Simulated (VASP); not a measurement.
# TaS2 in VASP: notebook

The runs below take TaS2 through single point, with PBE+D3(BJ).

Program: VASP 6.6.1. These are calculated values, not measurements. Logs are shortened: lines on timing, memory, paths and dates and some standing lists are left out, and cuts for length are marked.

### 1 The cell of the first run

The cell holds a wire or tube with vacuum around it, 24 atoms: a = 6.679 Å, b = 23.485 Å, c = 16.309 Å, α = 90.00°, β = 90.00°, γ = 90.00°.

### 2 Single point, PBE+D3(BJ)

INCAR reads:

```
SYSTEM = TaS2
PREC = Accurate ; ENCUT = 520
EDIFF = 1E-7 ; ISMEAR = -1
SIGMA = 0.05 ; LREAL = Auto
LASPH = .True. ; NELM = 100
ALGO = Normal ; ISIF = 2
LWAVE = .False. ; LCHARG = .True.
GGA = PE ; IVDW = 12
LELF = .True. ; LVHAR = .True.
NBANDS = 110
```

KPOINTS reads:

```
Automatic mesh
0
Gamma
  1 1 1
  0 0 0
```

POSCAR reads:

```
TaS2
1.0
    6.6789100000      0.0000000000      0.0000000000
    0.0000000000     23.4846010000      0.0000000000
    0.0000000000      0.0000000000     16.3086950000
Ta S
8 16
Direct
    0.9383672167      0.7500000000      0.0613169750
    0.8116070705      0.2500000000      0.1932424035
    0.4383672167      0.7500000000      0.0613169750
    0.3116070705      0.2500000000      0.1932424035
    0.1883656152      0.7500000000      0.2351910252
    0.0616056900      0.2500000000      0.3664099261
    0.6883656152      0.7500000000      0.2351910252
    0.5616056900      0.2500000000      0.3664099261
    0.8116119667      0.3159495000      0.0912862250
    0.8116119667      0.1840505000      0.0912862250
    0.9383760011      0.6824500201      0.1595175578
    0.9383760011      0.8175499799      0.1595175578
    0.3116119667      0.3159495000      0.0912862250
    0.3116119667      0.1840505000      0.0912862250
    0.4383760011      0.6824500201      0.1595175578
    0.4383760011      0.8175499799      0.1595175578
    0.0616015088      0.3173868248      0.2670847676
    0.0616015088      0.1826131752      0.2670847676
    0.1883592284      0.6785292133      0.3296702201
    0.1883592284      0.8214707867      0.3296702201
    0.5616015088      0.3173868248      0.2670847676
    0.5616015088      0.1826131752      0.2670847676
    0.6883592284      0.6785292133      0.3296702201
    0.6883592284      0.8214707867      0.3296702201
```

Potentials or basis: VASP PAW PBE potentials, release 64 (Ta_pv, S).

The run is started by

```console
$ cat potpaw_PBE.64/Ta_pv/POTCAR potpaw_PBE.64/S/POTCAR > POTCAR
$ mpirun -np 1 vasp_gam > vasp.out
```

OUTCAR:

```text
SYSTEM = TaS2
   PREC = Accurate
   ENCUT = 520
   EDIFF = 1E-7
   ISMEAR = -1
   LREAL = Auto
   LASPH = .True.
   NELM = 100
   ISIF = 2
   GGA = PE
   IVDW = 12
 IVDW          = 12

 ion  position               nearest neighbor table
   1  0.938  0.750  0.061-  11 2.25  12 2.25   5 3.29   7 3.29   3 3.34   3 3.34
   2  0.812  0.250  0.193-   9 2.27  10 2.27  17 2.60  18 2.60  21 2.60  22 2.60   6 3.28   8 3.28
                             4 3.34   4 3.34
   3  0.438  0.750  0.061-  15 2.25  16 2.25   7 3.29   5 3.29   1 3.34   1 3.34
   4  0.312  0.250  0.193-  13 2.27  14 2.27  21 2.60  22 2.60  17 2.60  18 2.60   8 3.28   6 3.28
                             2 3.34   2 3.34
   5  0.188  0.750  0.235-  19 2.28  20 2.28  11 2.61  12 2.61  15 2.61  16 2.61   1 3.29   3 3.29
                             7 3.34   7 3.34
   6  0.062  0.250  0.366-  17 2.26  18 2.26   2 3.28   4 3.28   8 3.34   8 3.34
   7  0.688  0.750  0.235-  23 2.28  24 2.28  15 2.61  16 2.61  11 2.61  12 2.61   3 3.29   1 3.29
                             5 3.34   5 3.34
   8  0.562  0.250  0.366-  21 2.26  22 2.26   4 3.28   2 3.28   6 3.34   6 3.34
   9  0.812  0.316  0.091-   2 2.27
  10  0.812  0.184  0.091-   2 2.27
  11  0.938  0.682  0.160-   1 2.25   5 2.61   7 2.61
  12  0.938  0.818  0.160-   1 2.25   5 2.61   7 2.61
  13  0.312  0.316  0.091-   4 2.27
  14  0.312  0.184  0.091-   4 2.27
  15  0.438  0.682  0.160-   3 2.25   7 2.61   5 2.61
  16  0.438  0.818  0.160-   3 2.25   7 2.61   5 2.61
  17  0.062  0.317  0.267-   6 2.26   2 2.60   4 2.60
  18  0.062  0.183  0.267-   6 2.26   2 2.60   4 2.60
  19  0.188  0.679  0.330-   5 2.28
  20  0.188  0.821  0.330-   5 2.28
  21  0.562  0.317  0.267-   8 2.26   4 2.60   2 2.60
  22  0.562  0.183  0.267-   8 2.26   4 2.60   2 2.60
  23  0.688  0.679  0.330-   7 2.28
  24  0.688  0.821  0.330-   7 2.28

  LATTYP: Found a simple orthorhombic cell.
 ALAT       =     6.6789100000
 B/A-ratio  =     2.4418198478
 C/A-ratio  =     3.5162325889

  Lattice vectors:

 A1 = (  -6.6789100000,   0.0000000000,   0.0000000000)
 A2 = (   0.0000000000,   0.0000000000,  16.3086950000)
 A3 = (   0.0000000000,  23.4846010000,   0.0000000000)

Analysis of symmetry for initial positions (statically):
=====================================================================
 Subroutine PRICEL returns following result:

  LATTYP: Found a simple orthorhombic cell.
 ALAT       =     3.3394550000
 B/A-ratio  =     4.8836396957
 C/A-ratio  =     7.0324651777

  Lattice vectors:

 A1 = (  -3.3394550000,   0.0000000000,   0.0000000000)
 A2 = (   0.0000000000,   0.0000000000,  16.3086950000)
 A3 = (   0.0000000000,  23.4846010000,   0.0000000000)

   2 primitive cells build up your supercell.

 Routine SETGRP: Setting up the symmetry group for a
 simple orthorhombic supercell.

 Subroutine GETGRP returns: Found  2 space group operations
 (whereof  1 operations were pure point group operations)
 out of a pool of  8 trial point group operations.

The static configuration has the point symmetry C_1 .
 The point group associated with its full space group is C_1h.

Analysis of symmetry for dynamics (positions and initial velocities):
=====================================================================
 Subroutine PRICEL returns following result:

  LATTYP: Found a simple orthorhombic cell.
 ALAT       =     3.3394550000
 B/A-ratio  =     4.8836396957
 C/A-ratio  =     7.0324651777

  Lattice vectors:

 A1 = (  -3.3394550000,   0.0000000000,   0.0000000000)
 A2 = (   0.0000000000,   0.0000000000,  16.3086950000)
 A3 = (   0.0000000000,  23.4846010000,   0.0000000000)

   2 primitive cells build up your supercell.

 Routine SETGRP: Setting up the symmetry group for a
 simple orthorhombic supercell.

 Subroutine GETGRP returns: Found  2 space group operations
 (whereof  1 operations were pure point group operations)
 out of a pool of  8 trial point group operations.

The dynamic configuration has the point symmetry C_1 .
 The point group associated with its full space group is C_1h.

 Subroutine INISYM returns: Found  2 space group operations
 (whereof  1 operations are pure point group operations),
 and found     2 'primitive' translations

----------------------------------------------------------------------------------------

                                     Primitive cell

  volume of cell :    1279.0219

  direct lattice vectors                    reciprocal lattice vectors
    -3.339455000  0.000000000  0.000000000    -0.299450060  0.000000000  0.000000000
     0.000000000  0.000000000 16.308695000     0.000000000  0.000000000  0.061316985
     0.000000000 23.484601000  0.000000000     0.000000000  0.042581094  0.000000000

  length of vectors
     3.339455000 16.308695000 23.484601000     0.299450060  0.061316985  0.042581094

  position of ions in fractional coordinates (direct lattice)
     0.123265567  0.061316975  0.750000000
     0.376785859  0.193242404  0.250000000
     0.623268770  0.235191025  0.750000000
     0.876788620  0.366409926  0.250000000
     0.376776067  0.091286225  0.315949500
     0.376776067  0.091286225  0.184050500
     0.123247998  0.159517558  0.682450020
     0.123247998  0.159517558  0.817549980
     0.876796982  0.267084768  0.317386825
     0.876796982  0.267084768  0.182613175
     0.623281543  0.329670220  0.678529213
     0.623281543  0.329670220  0.821470787

  ion indices of the primitive-cell ions
   primitive index   ion index
                 1           1
                 2           2
                 3           5
                 4           6
                 5           9
                 6          10
                 7          11
                 8          12
                 9          17
                10          18
                11          19
                12          20

----------------------------------------------------------------------------------------

 KPOINTS: Automatic mesh

Automatic generation of k-mesh.
 Grid dimensions read from file:
 generate k-points for:    1    1    1

 Generating k-lattice:

  Cartesian coordinates                     Fractional coordinates (reciprocal lattice)
     0.149725030  0.000000000  0.000000000     1.000000000  0.000000000  0.000000000
     0.000000000  0.042581094  0.000000000     0.000000000  1.000000000  0.000000000
     0.000000000  0.000000000  0.061316985     0.000000000  0.000000000  1.000000000

  Length of vectors
     0.149725030  0.042581094  0.061316985

  Shift w.r.t. Gamma in fractional coordinates (k-lattice)
     0.000000000  0.000000000  0.000000000

 Subroutine IBZKPT returns following result:
 ===========================================

 Found      1 irreducible k-points:

 Following reciprocal coordinates:
            Coordinates               Weight
  0.000000  0.000000  0.000000      1.000000
   k-points           NKPTS =      1   k-points in BZ     NKDIM =      1   number of bands    NBANDS=    110
   number of dos      NEDOS =    301   number of ions     NIONS =     24
   total plane-waves  NPLWV = ******
   dimension x,y,z NGX =    50 NGY =  180 NGZ =  126
   dimension x,y,z NGXF=   100 NGYF=  360 NGZF=  252
   ions per type =               8  16
   NGX,Y,Z   is equivalent  to a cutoff of  12.45, 12.74, 12.84 a.u.
   NGXF,Y,Z  is equivalent  to a cutoff of  24.89, 25.48, 25.69 a.u.
 SYSTEM =  TaS2
   PREC   = accura    normal or accurate (medium, high low for compatibility)
   ISTART =      0    job   : 0-new  1-cont  2-samecut
   ICHARG =      2    charge: 1-file 2-atom 10-const
   ISPIN  =      1    spin polarized calculation?
   LNONCOLLINEAR =      F non collinear calculations
   LSORBIT =      F    spin-orbit coupling
   LASPH  =      T    aspherical Exc in radial PAW
   ENCUT  =  520.0 eV  38.22 Ry    6.18 a.u.  12.42 43.67 30.32*2*pi/ulx,y,z
   NELM   =    100;   NELMIN=  2; NELMDL= -5     # of ELM steps
   EDIFF  = 0.1E-06   stopping-criterion for ELM
   LREAL  =      T    real-space projection
   EDIFFG = 0.1E-05   stopping-criterion for IOM
   NSW    =      0    number of steps for IOM
   IBRION =     -1    ionic relax: 0-MD 1-quasi-New 2-CG
   NFREE  =      0    steps in history (QN), initial steepest desc. (CG)
   ISIF   =      2    stress and relaxation
   ISYM   =      2    0-nonsym 1-usesym 2-fastsym
   POTIM  = 0.5000    time-step for ionic-motion
   TEBEG  =    0.0;   TEEND  =   0.0 temperature during run
   PSTRESS=    0.0 pullay stress
   NELECT =     184.0000    total number of electrons
   NUPDOWN=      -1.0000    fix difference up-down
   EMIN   =  10.00;   EMAX   =-10.00  energy-range for DOS
   EFERMI =   0.00;   METHOD = LEGACY
   ISMEAR =    -1;   SIGMA  =   0.05  broadening in eV -4-tet -1-fermi 0-gaus
   EFERMI_NEDOS =   21; number of points for ismear=-14 and -15
   IALGO  =     38    algorithm
   IMIX   =      4    mixing-type and parameters
     AMIX     =   0.40;   BMIX     =  1.00
     AMIX_MAG =   1.60;   BMIX_MAG =  1.00
  volume/ion in A,a.u.               =     106.59       719.27
  Fermi-wavevector in a.u.,A,eV,Ry     =   0.680840  1.286600  6.306878  0.463542
  Thomas-Fermi vector in A             =   1.759447
   LORBIT       =      0    0 simple, 1 ext, 2 COOP (PROOUT), +10 PAW based schemes
   GGA     = PE    functional components
   LHFCALC =     F    Hartree Fock is set to
   AEXX    =    0.0000 exact exchange contribution
   IVDW    =    12    specifies the selected vdW correction
   LEPSILON=     F    determine dielectric tensor
   LRPA    =     F    only Hartree local field effects (RPA)
 non-spin polarized calculation
  energy-cutoff  :      520.00
  volume of cell :     2558.04
 maximum number of plane-waves:     34476
 NGX is ok and might be reduce to    50

 number of electron     183.9999995 magnetization

 Free energy of the ion-electron system (eV)
  ---------------------------------------------------
  ext. energy  EPLUGINS =         0.00000000
  ---------------------------------------------------
  free energy    TOTEN  =      -158.99243270 eV

  energy without entropy =     -158.95073862  energy(sigma->0) =     -158.97158566

 E-fermi :  -3.0434     XC(G=0):  -2.8843

 val. band max:       -3.2310792782   @ k =   0.0000   0.0000   0.0000
 cond. band min:      -2.8759955778   @ k =   0.0000   0.0000   0.0000
 fundamental gap:      0.3550837003
 Fermi energy:        -3.0434156929

 k-point     1 :       0.0000    0.0000    0.0000
  band No.  band energies     occupation
      1     -38.3386      2.00000
      2     -38.3191      2.00000
      3     -38.3035      2.00000
      4     -38.2882      2.00000
      5     -38.2877      2.00000
      6     -38.2683      2.00000
[... 96 lines left out ...]
    103      -1.7139      0.00000
    104      -1.6032      0.00000
 [bands above 104 left out]

------------------------ aborting loop because EDIFF is reached ----------------------------------------

 Edisp (eV)   -4.19285

 E8    (eV) :    -1.9488

  FORCE on cell =-STRESS in cart. coord.  units (eV):
  Direction    XX          YY          ZZ          XY          YZ          ZX
  --------------------------------------------------------------------------------------
  -------------------------------------------------------------------------------------
  Total     -34.52156     2.19978    -0.52746     0.00000     0.00000     0.01006
  in kB     -21.62186     1.37779    -0.33036     0.00000     0.00000     0.00630
  external pressure =       -6.86 kB  Pullay stress =        0.00 kB

 VOLUME and BASIS-vectors are now :
 -----------------------------------------------------------------------------
  energy-cutoff  :      520.00
  volume of cell :     2558.04
      direct lattice vectors                 reciprocal lattice vectors
     6.678910000  0.000000000  0.000000000     0.149725030  0.000000000  0.000000000
     0.000000000 23.484601000  0.000000000     0.000000000  0.042581094  0.000000000
     0.000000000  0.000000000 16.308695000     0.000000000  0.000000000  0.061316985

 POSITION                                       TOTAL-FORCE (eV/Angst)
 -----------------------------------------------------------------------------------
      6.26727     17.61345      1.00000         0.000187      0.000000     -0.004407
      5.42065      5.87115      3.15153         0.000815      0.000000     -0.007379
      2.92782     17.61345      1.00000         0.000187      0.000000     -0.004407
      2.08120      5.87115      3.15153         0.000815      0.000000     -0.007379
      1.25808     17.61345      3.83566        -0.000367      0.000000      0.014463
      0.41146      5.87115      5.97567         0.000374      0.000000     -0.002736
[... 16 lines left out ...]
      4.59749     15.93499      5.37649         0.000992      0.005109     -0.001421
      4.59749     19.29191      5.37649         0.000992     -0.005109     -0.001421
 -----------------------------------------------------------------------------------
    total drift:                               -0.001022      0.000000     -0.009056

  FREE ENERGIE OF THE ION-ELECTRON SYSTEM (eV)
  ---------------------------------------------------
  free  energy   TOTEN  =      -163.1852823147 eV

  energy  without entropy=     -163.1435882380  energy(sigma->0) =     -163.16443528
```

Run time: 20 min. Hardware: 1 thread of AMD EPYC 7R32 (Zen 2), shared host; peak memory 1.6 GiB.

Results:

```yaml
Free_energy: -163.1853 eV
Largest_force: 0.432 eV/Å
Dispersion_energy_per_atom: -0.175 eV
```

Forces in eV/Å, atoms in the order of the input:
```
Ta   0.000  0.000 -0.004
Ta   0.001  0.000 -0.007
Ta   0.000  0.000 -0.004
Ta   0.001  0.000 -0.007
Ta   0.000  0.000  0.014
Ta   0.000  0.000 -0.003
Ta   0.000  0.000  0.014
Ta   0.000  0.000 -0.003
S   -0.001  0.432  0.001
S   -0.001 -0.432  0.001
S    0.000 -0.020  0.000
S    0.000  0.020  0.000
S   -0.001  0.432  0.001
S   -0.001 -0.432  0.001
S    0.000 -0.020  0.000
S    0.000  0.020  0.000
S    0.000 -0.008  0.001
S    0.000  0.008  0.001
S    0.001  0.005 -0.001
S    0.001 -0.005 -0.001
S    0.000 -0.008  0.001
S    0.000  0.008  0.001
S    0.001  0.005 -0.001
S    0.001 -0.005 -0.001
```

Levels at points of the mesh, in eV from the Fermi level:
| k point | band 89 | band 90 | band 91 | band 92 | band 93 | band 94 | band 95 | band 96 |
| --- | --- | --- | --- | --- | --- | --- | --- | --- |
| (0.00, 0.00, 0.00) | -0.32 | -0.27 | -0.23 | -0.19 | 0.17 | 0.25 | 0.41 | 0.41 |

Caveat: the k points lie up to 0.94 Å⁻¹ apart, too coarse for converged energies, forces and pressures; spin-orbit coupling is left out, which moves the levels of the heavy elements.

(Continued in part 2 of 3.)
